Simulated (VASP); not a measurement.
# Fe2O (antifluorite type) (Fm-3m) in VASP: notebook

Runs on Fe2O (antifluorite type). Level: PBE. Tasks: single point.

Everything below comes from runs of VASP 6.6.1. Logs are shortened: lines on timing, memory, paths and dates and some standing lists are left out, and cuts for length are marked.

### 1 The cell of the first run

It takes space group Fm-3m (No. 225, cubic). The conventional cell has a = 4.799 Å, b = 4.799 Å, c = 4.799 Å, α = 90.00°, β = 90.00°, γ = 90.00°. Fe (site symmetry -43m) has 4 O at 2.08 Å and 6 Fe at 2.40 Å within 2.8 Å. Within 2.8 Å of O (site symmetry m-3m) lie 8 Fe at 2.08 Å.

### 2 Single point, PBE

INCAR reads:

```
ALGO = Normal
EDIFF = 1E-7
ENCUT = 520
GGA = PE
ISIF = 2
ISMEAR = -1
LASPH = True
LCHARG = False
LREAL = False
LWAVE = False
NBANDS = 18
NELM = 60
PREC = Accurate
SIGMA = 0.06122561905347299
```

KPOINTS reads:

```
k-points
0
Gamma
  13 13 13
```

POSCAR reads:

```
Fe2O
1.0
    0.0000000000      2.3994874044      2.3994874044
    2.3994874044      0.0000000000      2.3994874044
    2.3994874044      2.3994874044      0.0000000000
Fe O
2 1
Direct
    0.2500000000      0.2500000000      0.2500000000
    0.7500000000      0.7500000000      0.7500000000
    0.0000000000      0.0000000000      0.0000000000
```

Potentials or basis: VASP PAW PBE potentials, release 64 (Fe, O).

On the command line:

```
$ cat potpaw_PBE.64/Fe/POTCAR potpaw_PBE.64/O/POTCAR > POTCAR
$ mpirun -np 1 vasp_std > vasp.out
```

OUTCAR:

```text
EDIFF = 1E-7
   ENCUT = 520
   GGA = PE
   ISIF = 2
   ISMEAR = -1
   LASPH = True
   LREAL = False
   NELM = 60
   PREC = Accurate

 ion  position               nearest neighbor table
   1  0.250  0.250  0.250-   3 2.08   3 2.08   3 2.08   3 2.08   2 2.40   2 2.40   2 2.40   2 2.40
                             2 2.40   2 2.40
   2  0.750  0.750  0.750-   3 2.08   3 2.08   3 2.08   3 2.08   1 2.40   1 2.40   1 2.40   1 2.40
                             1 2.40   1 2.40
   3  0.000  0.000  0.000-   2 2.08   2 2.08   2 2.08   1 2.08   2 2.08   1 2.08   1 2.08   1 2.08

  LATTYP: Found a face centered cubic cell.
 ALAT       =     4.7989748088

  Lattice vectors:

 A1 = (   0.0000000000,   2.3994874044,   2.3994874044)
 A2 = (   2.3994874044,   0.0000000000,   2.3994874044)
 A3 = (   2.3994874044,   2.3994874044,   0.0000000000)

Analysis of symmetry for initial positions (statically):
=====================================================================
 Subroutine PRICEL returns:
 Original cell was already a primitive cell.

 Routine SETGRP: Setting up the symmetry group for a
 face centered cubic supercell.

 Subroutine GETGRP returns: Found 48 space group operations
 (whereof 48 operations were pure point group operations)
 out of a pool of 48 trial point group operations.

The static configuration has the point symmetry O_h .

Analysis of symmetry for dynamics (positions and initial velocities):
=====================================================================
 Subroutine PRICEL returns:
 Original cell was already a primitive cell.

 Routine SETGRP: Setting up the symmetry group for a
 face centered cubic supercell.

 Subroutine GETGRP returns: Found 48 space group operations
 (whereof 48 operations were pure point group operations)
 out of a pool of 48 trial point group operations.

The dynamic configuration has the point symmetry O_h .

 Subroutine INISYM returns: Found 48 space group operations
 (whereof 48 operations are pure point group operations),
 and found     1 'primitive' translations

----------------------------------------------------------------------------------------

                                     Primitive cell

  volume of cell :      27.6303

  direct lattice vectors                    reciprocal lattice vectors
[... 79 lines left out ...]
 SYSTEM =  unknown system
   PREC   = accura    normal or accurate (medium, high low for compatibility)
   ISTART =      0    job   : 0-new  1-cont  2-samecut
   ICHARG =      2    charge: 1-file 2-atom 10-const
   ISPIN  =      1    spin polarized calculation?
   LNONCOLLINEAR =      F non collinear calculations
   LSORBIT =      F    spin-orbit coupling
   LASPH  =      T    aspherical Exc in radial PAW
   ENCUT  =  520.0 eV  38.22 Ry    6.18 a.u.   6.31  6.31  6.31*2*pi/ulx,y,z
   NELM   =     60;   NELMIN=  2; NELMDL= -5     # of ELM steps
   EDIFF  = 0.1E-06   stopping-criterion for ELM
   LREAL  =      F    real-space projection
   EDIFFG = 0.1E-05   stopping-criterion for IOM
   NSW    =      0    number of steps for IOM
   IBRION =     -1    ionic relax: 0-MD 1-quasi-New 2-CG
   NFREE  =      0    steps in history (QN), initial steepest desc. (CG)
   ISIF   =      2    stress and relaxation
   ISYM   =      2    0-nonsym 1-usesym 2-fastsym
   POTIM  = 0.5000    time-step for ionic-motion
   TEBEG  =    0.0;   TEEND  =   0.0 temperature during run
   PSTRESS=    0.0 pullay stress
   NELECT =      22.0000    total number of electrons
   NUPDOWN=      -1.0000    fix difference up-down
   EMIN   =  10.00;   EMAX   =-10.00  energy-range for DOS
   EFERMI =   0.00;   METHOD = LEGACY
   ISMEAR =    -1;   SIGMA  =   0.06  broadening in eV -4-tet -1-fermi 0-gaus
   EFERMI_NEDOS =   21; number of points for ismear=-14 and -15
   IALGO  =     38    algorithm
   IMIX   =      4    mixing-type and parameters
     AMIX     =   0.40;   BMIX     =  1.00
     AMIX_MAG =   1.60;   BMIX_MAG =  1.00
  volume/ion in A,a.u.               =       9.21        62.15
  Fermi-wavevector in a.u.,A,eV,Ry     =   1.517355  2.867386 31.325601  2.302367
  Thomas-Fermi vector in A             =   2.626622
   LORBIT       =      0    0 simple, 1 ext, 2 COOP (PROOUT), +10 PAW based schemes
   GGA     = PE    functional components
   LHFCALC =     F    Hartree Fock is set to
   AEXX    =    0.0000 exact exchange contribution
   IVDW    =     0    specifies the selected vdW correction
   LEPSILON=     F    determine dielectric tensor
   LRPA    =     F    only Hartree local field effects (RPA)
 non-spin polarized calculation
  energy-cutoff  :      520.00
  volume of cell :       27.63
 maximum number of plane-waves:       757
 NGX is ok and might be reduce to    28
   NGX = 13   NGY = 13   NGZ = 13

 number of electron      22.0000001 magnetization

 Free energy of the ion-electron system (eV)
  ---------------------------------------------------
  ext. energy  EPLUGINS =         0.00000000
  ---------------------------------------------------
  free energy    TOTEN  =       -19.73108332 eV

  energy without entropy =      -19.65920557  energy(sigma->0) =      -19.69514444

 E-fermi :   7.4724     XC(G=0): -13.2834

 val. band max:        7.4498163019   @ k =   0.4615   0.3077   0.1538
 cond. band min:       7.4782334494   @ k =   0.4615   0.2308   0.0000
 fundamental gap:      0.0284171475
 Fermi energy:         7.4723626113

 k-point     1 :       0.0000    0.0000    0.0000
  band No.  band energies     occupation
      1     -14.5550      2.00000
      2      -0.7332      2.00000
      3      -0.7332      2.00000
      4      -0.7332      2.00000
      5       3.8224      2.00000
      6       3.8224      2.00000
[... 481 lines left out ...]
      5       4.5724      2.00000
      6       4.9229      2.00000
[... 10 lines left out ...]
     17      17.6399      0.00000
     18      17.8560      0.00000

 [... further k-points ...]
[... 5 lines left out ...]
  --------------------------------------------------------------------------------------
  -------------------------------------------------------------------------------------
  Total        2.6002525      2.6002525      2.6002525     -0.0000000     -0.0000000     -0.0000000
  in kB      150.7789408    150.7789408    150.7789408     -0.0000000     -0.0000000     -0.0000000
  external PRESSURE =     150.7789408 kB  Pullay stress =       0.0000000 kB

 VOLUME and BASIS-vectors are now :
 -----------------------------------------------------------------------------
  energy-cutoff  :      520.00
  volume of cell :       27.63
      direct lattice vectors                 reciprocal lattice vectors
     0.000000000  2.399487404  2.399487404    -0.208377839  0.208377839  0.208377839
     2.399487404  0.000000000  2.399487404     0.208377839 -0.208377839  0.208377839
     2.399487404  2.399487404  0.000000000     0.208377839  0.208377839 -0.208377839

 POSITION                                       TOTAL-FORCE (eV/Angst)
 -----------------------------------------------------------------------------------
      1.19974      1.19974      1.19974         0.000000      0.000000      0.000000
      3.59923      3.59923      3.59923        -0.000000     -0.000000     -0.000000
      0.00000      0.00000      0.00000        -0.000000      0.000000     -0.000000
 -----------------------------------------------------------------------------------
    total drift:                                0.000000      0.000000      0.000000

  FREE ENERGIE OF THE ION-ELECTRON SYSTEM (eV)
  ---------------------------------------------------
  free  energy   TOTEN  =       -19.7310833156 eV

  energy  without entropy=      -19.6592055727  energy(sigma->0) =      -19.69514444
```

OSZICAR:

```text
N       E                     dE             d eps       ncg     rms          rms(c)
DAV:   1     0.144764588560E+03    0.14476E+03   -0.10204E+04  3040   0.157E+03
DAV:   2    -0.108196586684E+02   -0.15558E+03   -0.14594E+03  3050   0.303E+02
DAV:   3    -0.218835767024E+02   -0.11064E+02   -0.10425E+02  3388   0.923E+01
DAV:   4    -0.221877554021E+02   -0.30418E+00   -0.30147E+00  3272   0.155E+01
DAV:   5    -0.221912499672E+02   -0.34946E-02   -0.34932E-02  3216   0.161E+00    0.168E+01
DAV:   6    -0.221296592718E+02    0.61591E-01   -0.24371E+01  4182   0.796E+01    0.150E+01
DAV:   7    -0.197377677245E+02    0.23919E+01   -0.73393E+00  3992   0.460E+01    0.504E+00
DAV:   8    -0.197339005095E+02    0.38672E-02   -0.50213E-01  3156   0.588E+00    0.131E+00
DAV:   9    -0.197310292377E+02    0.28713E-02   -0.15400E-02  3348   0.136E+00    0.422E-01
DAV:  10    -0.197310778095E+02   -0.48572E-04   -0.76546E-04  3192   0.282E-01    0.120E-01
DAV:  11    -0.197311164033E+02   -0.38594E-04   -0.11498E-04  4470   0.122E-01    0.684E-02
DAV:  12    -0.197310839870E+02    0.32416E-04   -0.42126E-05  4022   0.582E-02    0.953E-03
DAV:  13    -0.197310837726E+02    0.21442E-06   -0.34869E-06  3072   0.158E-02    0.538E-03
DAV:  14    -0.197310834693E+02    0.30331E-06   -0.19338E-07  2348   0.609E-03    0.339E-03
DAV:  15    -0.197310832930E+02    0.17632E-06   -0.19258E-07  2356   0.344E-03    0.146E-03
DAV:  16    -0.197310833156E+02   -0.22601E-07   -0.17835E-08  1512   0.125E-03
   1 F= -.19731083E+02 E0= -.19695144E+02  d E =-.718777E-01
```

Wall time 42 s (1 thread of Intel Xeon 6975P-C, shared host); peak memory 0.18 GiB.

Results:

```yaml
Free_energy: -19.7311 eV
Pressure: 15.1 GPa
Band_gap_on_the_k_mesh: zero (band 11 reaches 8.25 eV, above the bottom of band 12 at 7.12 eV)
```

Levels at points of the mesh, in eV from the Fermi level:
| k point | band 9 | band 10 | band 11 | band 12 | band 13 | band 14 |
| --- | --- | --- | --- | --- | --- | --- |
| (0.00, 0.00, 0.00) | 0.43 | 0.43 | 0.44 | 0.44 | 0.44 | 1.48 |

Caveat: the run has no spin polarisation. With open d or f shells a metallic result of PBE can be an artefact of self-interaction; +U or a hybrid may open a gap.

### 3 Single point, PBE

This run uses another cell than the first one, of 9.41 Å³/atom, 1.021 times its volume.

INCAR reads:

```
ALGO     = Normal         # electronic algorithm
EDIFF    = 1E-6           # SCF threshold, eV
ENCUT    = 520            # plane-wave cutoff, eV
GGA      = PE             # functional
ISIF     = 2              # what is computed and relaxed
ISMEAR   = -1             # smearing method
LASPH    = True           # aspherical terms in the spheres
LCHARG   = False          # write CHGCAR
LREAL    = False          # projectors in reciprocal space
LWAVE    = False          # write WAVECAR
NBANDS   = 18             # bands
NELM     = 80             # most SCF steps
PREC     = Accurate       # precision mode
SIGMA    = 0.06122561905347299 # smearing width, eV
```

KPOINTS is that of step 2.

POSCAR reads:

```
Fe2O
1.0
    0.0000000000      2.4163857598      2.4163857598
    2.4163857598      0.0000000000      2.4163857598
    2.4163857598      2.4163857598      0.0000000000
Fe O
2 1
Direct
    0.2500000000      0.2500000000      0.2500000000
    0.7500000000      0.7500000000      0.7500000000
    0.0000000000      0.0000000000      0.0000000000
```

Potentials or basis: VASP PAW PBE potentials, release 64 (Fe, O).

On the command line:

```
$ cat potpaw_PBE.64/Fe/POTCAR potpaw_PBE.64/O/POTCAR > POTCAR
$ mpirun -np 1 vasp_std > vasp.out
```

It took 41 s on 1 thread of Intel Xeon 6975P-C, shared host; peak memory 0.18 GiB.

It converged, with:

* Free energy: -19.7768 eV
* Pressure: 9.6 GPa
* Band gap on the k mesh: zero (band 11 reaches 7.96 eV, above the bottom of band 12 at 6.87 eV)

Levels at points of the mesh, in eV from the Fermi level:
```csv
k point,band 9,band 10,band 11,band 12,band 13,band 14
"(0.00, 0.00, 0.00)",0.43,0.43,0.43,0.43,0.43,1.43
```

Caveat: the run has no spin polarisation. With open d or f shells a metallic result of PBE can be an artefact of self-interaction; +U or a hybrid may open a gap.

### 4 Single point, PBE

This run uses another cell than the first one, of 9.60 Å³/atom, 1.043 times its volume.

INCAR reads:

```
ALGO = Normal ; EDIFF = 1E-6
ENCUT = 520 ; GGA = PE
ISIF = 2 ; ISMEAR = -1
LASPH = T ; LCHARG = T
LELF = T ; LREAL = F
LVHAR = T ; LWAVE = F
NBANDS = 18 ; NELM = 80
PREC = Accurate ; SIGMA = 0.06122561905347299
```

KPOINTS is that of step 3.

POSCAR reads:

```
Fe2O
1.0
    0.0000000000      2.4330510158      2.4330510158
    2.4330510158      0.0000000000      2.4330510158
    2.4330510158      2.4330510158      0.0000000000
Fe O
2 1
Direct
    0.2500000000      0.2500000000      0.2500000000
    0.7500000000      0.7500000000      0.7500000000
    0.0000000000      0.0000000000      0.0000000000
```

On the command line:

```
$ cat potpaw_PBE.64/Fe/POTCAR potpaw_PBE.64/O/POTCAR > POTCAR
$ mpirun -np 1 vasp_std > vasp.out
```

It took 46 s on 1 thread of Intel Xeon 6975P-C, shared host; peak memory 0.18 GiB.

Results (log left out):

| Quantity | Value |
| --- | --- |
| Free energy | -19.8036 eV |
| Pressure | 4.8 GPa |
| Band gap on the k mesh | zero (band 11 reaches 7.69 eV, above the bottom of band 12 at 6.63 eV) |

Levels at points of the mesh, in eV from the Fermi level:
```csv
k point,band 9,band 10,band 11,band 12,band 13,band 14
"(0.00, 0.00, 0.00)",0.42,0.42,0.42,0.42,0.42,1.39
```

Caveat: the run has no spin polarisation. Spin polarisation is off, so any magnetic state and its effect on volume and gap are missing.

### 5 Single point, PBE

This run uses another cell than the first one, of 9.80 Å³/atom, 1.064 times its volume.

INCAR reads:

```
SYSTEM = Fe2O
ALGO = Normal
EDIFF = 1E-6
ENCUT = 520
GGA = PE
ISIF = 2
ISMEAR = -1
LASPH = .TRUE.
LCHARG = .FALSE.
LREAL = .FALSE.
LWAVE = .FALSE.
NBANDS = 18
NELM = 100
PREC = Accurate
SIGMA = 0.06122561905347299
```

KPOINTS reads:

```
k-points
0
G
  13 13 13
  0 0 0
```

POSCAR reads:

```
Fe2O
1.0
    0.0000000000      2.4494910484      2.4494910484
    2.4494910484      0.0000000000      2.4494910484
    2.4494910484      2.4494910484      0.0000000000
Fe O
2 1
Direct
    0.2500000000      0.2500000000      0.2500000000
    0.7500000000      0.7500000000      0.7500000000
    0.0000000000      0.0000000000      0.0000000000
```

On the command line:

```
$ cat potpaw_PBE.64/Fe/POTCAR potpaw_PBE.64/O/POTCAR > POTCAR
$ mpirun -np 1 vasp_std > vasp.out
```

Run time: 42 s. Hardware: 1 thread of Intel Xeon 6975P-C, shared host; peak memory 0.19 GiB.

It converged, with:

```
Free energy            : -19.8136 eV
Pressure               : 0.4 GPa
Band gap on the k mesh : zero (band 11 reaches 7.43 eV, above the bottom of band 12 at 6.39 eV)
```

Levels at points of the mesh, in eV from the Fermi level:
```
           k point  band 9  band 10  band 11  band 12  band 13  band 14
(0.00, 0.00, 0.00)    0.41     0.41     0.41     0.41     0.41     1.35
```

Caveat: the run has no spin polarisation. With open d or f shells a metallic result of PBE can be an artefact of self-interaction; +U or a hybrid may open a gap.

### 6 The runs side by side

```csv
cell,gap on the mesh (eV),pressure (GPa)
"a = 3.393 Å, angles 60.0°, 3 atoms",none,15.1
"a = 3.417 Å, angles 60.0°, 3 atoms",none,9.6
"a = 3.441 Å, angles 60.0°, 3 atoms",none,4.8
"a = 3.464 Å, angles 60.0°, 3 atoms",none,0.4
```

Alike in all rows: task single point; level PBE; potentials or basis VASP PAW PBE potentials, release 64 (Fe, O); no spin polarisation; k mesh 13 × 13 × 13; cutoff (eV) 520; smearing fermi-dirac 0.0612256 eV.

Caveats: the run has no spin polarisation.

Total energies depend on the potentials used, so only differences within one code and one set of settings carry meaning.
